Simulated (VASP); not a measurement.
A run of VASP 6.6.1 is set up as follows.

Contents of INCAR:

```
PREC = Accurate ; ENCUT = 500
EDIFF = 1E-6 ; ISMEAR = -1
SIGMA = 0.1 ; LREAL = F
LASPH = T ; NELM = 120
ALGO = Normal ; ISIF = 2
LWAVE = F ; LCHARG = F
NBANDS = 16 ; GGA_COMPAT = F
```

KPOINTS

```
Automatic mesh
0
Gamma
  10 10 10
```

The input POSCAR:

```
Al2Au
1.0
    0.0000000000      2.9761961947      2.9761961947
    2.9761961947      0.0000000000      2.9761961947
    2.9761961947      2.9761961947      0.0000000000
Al Au
2 1
Direct
    0.2500000000      0.2500000000      0.2500000000
    0.7500000000      0.7500000000      0.7500000000
    0.0000000000      0.0000000000      0.0000000000
```

Potentials or basis: VASP PAW LDA potentials, release 64 (Al, Au).

Launch:

```sh
$ cat potpaw_LDA.64/Al/POTCAR potpaw_LDA.64/Au/POTCAR > POTCAR
$ mpirun -np 1 vasp_std > vasp.out
```

**Question.** What does it give for the pressure?

**Answer.** 0.5 GPa.

**Question.** Estimate the band gap on the k mesh.

**Answer.** Zero (an odd number of electrons rules out a gap without spin polarisation).

Caveat: spin-orbit coupling is left out, which moves the levels of the heavy elements.

The LDA single point behind this (3 atoms in its input) took 19 s (wall time) on one MPI rank of Intel Xeon 8481C. The host was shared with other jobs, which can slow a run.
